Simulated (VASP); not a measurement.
# LuH3 (P1) in VASP: a series of runs

LuH3 is run at these levels: PBEsol; tasks: single point.

Program: VASP 6.6.1. These are calculated values, not measurements. Logs are shortened: lines on timing, memory, paths and dates and some standing lists are left out, and cuts for length are marked.

## (1) The cell of the first run

The typed cell holds 4 atoms: a = 3.665 Å, b = 3.669 Å, c = 3.712 Å, α = 125.75°, β = 125.88°, γ = 78.89°.

## (2) Single point, PBEsol

Input file INCAR:

```
ALGO = Normal
EDIFF = 1E-6
ENCUT = 600
GGA = PS
GGA_COMPAT = F
ISIF = 2
ISMEAR = 1
LASPH = T
LCHARG = F
LREAL = F
LWAVE = F
NBANDS = 22
NELM = 120
PREC = Accurate
SIGMA = 0.3
```

Input file KPOINTS:

```
k-points
0
Gamma
  5 5 6
```

Input file POSCAR:

```
LuH3
1.0
   -1.6407600000      1.6519400000      2.8304600000
    1.6585600000     -1.6382800000      2.8329500000
    1.7064800000      1.7040000000     -2.8222400000
Lu H
1 3
Direct
    0.9971000000      0.9965600000      0.9963400000
    0.7481793706      0.2527882724      0.5011818948
    0.2503700000      0.7524100000      0.5059700000
    0.4998100000      0.4958500000      0.9890600000
```

Potentials or basis: VASP PAW PBE potentials, release 64 (Lu, H).

The run is started by

```
$ cat potpaw_PBE.64/Lu/POTCAR potpaw_PBE.64/H/POTCAR > POTCAR
$ mpirun -np 1 vasp_std > vasp.out
```

OUTCAR:

```text
EDIFF = 1E-6
   ENCUT = 600
   GGA = PS
   ISIF = 2
   ISMEAR = 1
   LASPH = T
   LREAL = F
   NELM = 120
   PREC = Accurate

 ion  position               nearest neighbor table
   1  0.997  0.997  0.996-   3 2.18   2 2.19   3 2.19   2 2.19   2 2.20   3 2.20   2 2.21   3 2.22
                             4 2.32   4 2.34
   2  0.748  0.253  0.501-   1 2.19   1 2.19   1 2.20   1 2.21
   3  0.250  0.752  0.506-   1 2.18   1 2.19   1 2.20   1 2.22
   4  0.500  0.496  0.989-   1 2.32   1 2.34

  LATTYP: Found a triclinic cell.
 ALAT       =     3.6650379197
 B/A-ratio  =     1.2713411510
 C/A-ratio  =     1.0128791181
 COS(alpha) =     0.0009632370
 COS(beta)  =     0.5860317352
 COS(gamma) =     0.6348541293

  Lattice vectors:

 A1 = (  -1.6407600000,   1.6519400000,   2.8304600000)
 A2 = (  -3.2993200000,   3.2902200000,  -0.0024900000)
 A3 = (  -1.7064800000,  -1.7040000000,   2.8222400000)

Analysis of symmetry for initial positions (statically):
=====================================================================
 Subroutine PRICEL returns:
 Original cell was already a primitive cell.

 Routine SETGRP: Setting up the symmetry group for a
 triclinic supercell.

 Subroutine GETGRP returns: Found  1 space group operations
 (whereof  1 operations were pure point group operations)
 out of a pool of  2 trial point group operations.

The static configuration has the point symmetry C_1 .

Analysis of symmetry for dynamics (positions and initial velocities):
=====================================================================
 Subroutine PRICEL returns:
 Original cell was already a primitive cell.

 Routine SETGRP: Setting up the symmetry group for a
 triclinic supercell.

 Subroutine GETGRP returns: Found  1 space group operations
 (whereof  1 operations were pure point group operations)
 out of a pool of  2 trial point group operations.

The dynamic configuration has the point symmetry C_1 .

 Subroutine INISYM returns: Found  1 space group operations
 (whereof  1 operations are pure point group operations),
 and found     1 'primitive' translations

----------------------------------------------------------------------------------------

[... 92 lines left out ...]
   LSORBIT =      F    spin-orbit coupling
   LASPH  =      T    aspherical Exc in radial PAW
   ENCUT  =  600.0 eV  44.10 Ry    6.64 a.u.   7.32  7.33  7.41*2*pi/ulx,y,z
   NELM   =    120;   NELMIN=  2; NELMDL= -5     # of ELM steps
   EDIFF  = 0.1E-05   stopping-criterion for ELM
   LREAL  =      F    real-space projection
   EDIFFG = 0.1E-04   stopping-criterion for IOM
   NSW    =      0    number of steps for IOM
   IBRION =     -1    ionic relax: 0-MD 1-quasi-New 2-CG
   NFREE  =      0    steps in history (QN), initial steepest desc. (CG)
   ISIF   =      2    stress and relaxation
   ISYM   =      2    0-nonsym 1-usesym 2-fastsym
   POTIM  = 0.5000    time-step for ionic-motion
   TEBEG  =    0.0;   TEEND  =   0.0 temperature during run
   PSTRESS=    0.0 pullay stress
   NELECT =      28.0000    total number of electrons
   NUPDOWN=      -1.0000    fix difference up-down
   EMIN   =  10.00;   EMAX   =-10.00  energy-range for DOS
   EFERMI =   0.00;   METHOD = LEGACY
   ISMEAR =     1;   SIGMA  =   0.30  broadening in eV -4-tet -1-fermi 0-gaus
   EFERMI_NEDOS =   21; number of points for ismear=-14 and -15
   IALGO  =     38    algorithm
   IMIX   =      4    mixing-type and parameters
     AMIX     =   0.40;   BMIX     =  1.00
     AMIX_MAG =   1.60;   BMIX_MAG =  1.00
  volume/ion in A,a.u.               =       7.99        53.93
  Fermi-wavevector in a.u.,A,eV,Ry     =   1.566394  2.960055 33.383120  2.453590
  Thomas-Fermi vector in A             =   2.668729
   LORBIT       =      0    0 simple, 1 ext, 2 COOP (PROOUT), +10 PAW based schemes
   GGA     = PS    functional components
   LHFCALC =     F    Hartree Fock is set to
   AEXX    =    0.0000 exact exchange contribution
   IVDW    =     0    specifies the selected vdW correction
   LEPSILON=     F    determine dielectric tensor
   LRPA    =     F    only Hartree local field effects (RPA)
 non-spin polarized calculation
 Methfessel and Paxton  Order N= 1 SIGMA  =   0.30
  energy-cutoff  :      600.00
  volume of cell :       31.97
 maximum number of plane-waves:      1084
 NGX is ok and might be reduce to    30
   NGX = 15   NGY = 15   NGZ = 15

 number of electron      28.0000003 magnetization

 Free energy of the ion-electron system (eV)
  ---------------------------------------------------
  ext. energy  EPLUGINS =         0.00000000
  ---------------------------------------------------
  free energy    TOTEN  =       -17.00926079 eV

  energy without entropy =      -17.01371649  energy(sigma->0) =      -17.01074603

 E-fermi :   3.1900     XC(G=0): -11.6656

 val. band max:        3.0619746833   @ k =   0.0000   0.0000   0.0000
 cond. band min:       3.4977677796   @ k =   0.0000   0.0000   0.0000
 fundamental gap:      0.4357930963
 Fermi energy:         3.1900471889

 k-point     1 :       0.0000    0.0000    0.0000
  band No.  band energies     occupation
      1     -53.2764      2.00000
      2     -23.8385      2.00000
      3     -23.7638      2.00000
      4     -23.7492      2.00000
      5      -7.3811      2.00000
      6      -2.2769      2.00000
[... 589 lines left out ...]
     21      13.7705      0.00000
     22      16.2525      0.00000

 [... further k-points ...]

------------------------ aborting loop because EDIFF is reached ----------------------------------------

  FORCE on cell =-STRESS in cart. coord.  units (eV):
  Direction    XX          YY          ZZ          XY          YZ          ZX
  --------------------------------------------------------------------------------------
  -------------------------------------------------------------------------------------
  Total       -0.9637128     -0.8635248     -0.8157102     -0.2867857     -0.0902928     -0.1255325
  in kB      -48.3035111    -43.2818573    -40.8852811    -14.3743603     -4.5256836     -6.2919803
  external PRESSURE =     -44.1568832 kB  Pullay stress =       0.0000000 kB

 VOLUME and BASIS-vectors are now :
 -----------------------------------------------------------------------------
  energy-cutoff  :      600.00
  volume of cell :       31.97
      direct lattice vectors                 reciprocal lattice vectors
    -1.640760000  1.651940000  2.830460000    -0.006373383  0.297673133  0.175874117
     1.658560000 -1.638280000  2.832950000     0.296736121 -0.006241285  0.175654483
     1.706480000  1.704000000 -2.822240000     0.291470246  0.292275160 -0.001621046

 POSITION                                       TOTAL-FORCE (eV/Angst)
 -----------------------------------------------------------------------------------
      1.71709      1.71227      2.83355         0.107332      0.047660     -0.058585
      0.04694      1.67582      1.41937        -0.072217     -0.002505      0.024100
      1.70055      0.04311      1.41223        -0.087929     -0.055980      0.059589
      1.69014      1.69867      0.02805         0.052814      0.010825     -0.025104
 -----------------------------------------------------------------------------------
    total drift:                                0.000080      0.000078     -0.000114

  FREE ENERGIE OF THE ION-ELECTRON SYSTEM (eV)
  ---------------------------------------------------
  free  energy   TOTEN  =       -17.0092607943 eV

  energy  without entropy=      -17.0137164890  energy(sigma->0) =      -17.01074603
```

OSZICAR:

```text
N       E                     dE             d eps       ncg     rms          rms(c)
DAV:   1     0.108700810762E+03    0.10870E+03   -0.12124E+04  4574   0.459E+03
DAV:   2    -0.872669773856E+01   -0.11743E+03   -0.11219E+03  3820   0.463E+02
DAV:   3    -0.176576843922E+02   -0.89310E+01   -0.88391E+01  3768   0.807E+01
DAV:   4    -0.179256657267E+02   -0.26798E+00   -0.26718E+00  4398   0.127E+01
DAV:   5    -0.179317632548E+02   -0.60975E-02   -0.60950E-02  3982   0.184E+00    0.786E+00
DAV:   6    -0.171762037643E+02    0.75556E+00   -0.96496E-01  5382   0.349E+01    0.400E+00
DAV:   7    -0.170095253428E+02    0.16668E+00   -0.36311E-01  4872   0.681E+00    0.870E-01
DAV:   8    -0.170087112358E+02    0.81411E-03   -0.52252E-02  5190   0.244E+00    0.250E-01
DAV:   9    -0.170091250603E+02   -0.41382E-03   -0.17460E-03  5340   0.475E-01    0.893E-02
DAV:  10    -0.170092599150E+02   -0.13485E-03   -0.24777E-04  5388   0.148E-01    0.313E-02
DAV:  11    -0.170092600133E+02   -0.98240E-07   -0.12411E-05  3582   0.316E-02    0.128E-02
DAV:  12    -0.170092607943E+02   -0.78100E-06   -0.34786E-06  4406   0.291E-02
   1 F= -.17009261E+02 E0= -.17010746E+02  d E =0.445569E-02
```

It took 77 s on 1 thread of Intel Xeon 8481C, shared host; peak memory 0.23 GiB.

Results:

* Free energy: -17.0093 eV
* Pressure: -4.4 GPa
* Largest force: 0.131 eV/Å
* Band gap on the k mesh: 0.44 eV

Forces in eV/Å, atoms in the order of the input:
```
Lu   0.107  0.048 -0.059
H   -0.072 -0.003  0.024
H   -0.088 -0.056  0.060
H    0.053  0.011 -0.025
```

Caveat: the k points lie up to 0.43 Å⁻¹ apart; the PAW data sets were made with another functional, which shifts forces and pressure a little; spin-orbit coupling is left out, which moves the levels of the heavy elements. A k mesh can miss the band edges.

## (3) Single point, PBEsol

Input file INCAR:

```
SYSTEM = LuH3
ALGO = Normal
EDIFF = 1E-6
ENCUT = 600
GGA = PS
GGA_COMPAT = .FALSE.
ISIF = 2
ISMEAR = 1
LASPH = .TRUE.
LCHARG = .FALSE.
LREAL = .FALSE.
LWAVE = .FALSE.
NBANDS = 22
NELM = 120
PREC = Accurate
SIGMA = 0.3
```

Input file KPOINTS:

```
k-points
0
G
  5 5 6
  0 0 0
```

POSCAR, as its differences from that of step 2:

```diff
@@ -9,3 +9,3 @@
     0.9971000000      0.9965600000      0.9963400000
-    0.7481793706      0.2527882724      0.5011818948
+    0.7437825177      0.2483969103      0.5012224209
     0.2503700000      0.7524100000      0.5059700000
```

Potentials or basis: VASP PAW PBE potentials, release 64 (Lu, H).

The run is started by

```
$ cat potpaw_PBE.64/Lu/POTCAR potpaw_PBE.64/H/POTCAR > POTCAR
$ mpirun -np 1 vasp_std > vasp.out
```

Wall time 76 s (1 thread of Intel Xeon 8481C, shared host); peak memory 0.23 GiB.

The run converged. Its results:

```
Free energy            : -17.0078 eV
Pressure               : -4.4 GPa
Largest force          : 0.118 eV/Å
Band gap on the k mesh : 0.42 eV (least direct gap 0.44 eV)
```

Forces in eV/Å, atoms in the order of the input:
```
Lu   0.096  0.041 -0.055
H   -0.070 -0.002  0.095
H   -0.086 -0.055  0.025
H    0.060  0.015 -0.065
```

Stress tensor (GPa, compression positive):
```
-4.88 -1.44 -0.64
-1.44 -4.27 -0.46
-0.64 -0.46 -4.08
```

Levels at points of the mesh, in eV from the valence-band top:
```
           k point  band 12  band 13  band 14  band 15  band 16  band 17
(0.00, 0.00, 0.00)    -5.01    -0.26     0.00     0.44     1.69     1.88
(0.00, 0.00, 0.50)    -5.04    -5.03    -3.86     3.64     4.43     4.94
```

Caveat: the k points lie up to 0.43 Å⁻¹ apart; the PAW data sets were made with another functional, which shifts forces and pressure a little; spin-orbit coupling is left out, which moves the levels of the heavy elements.
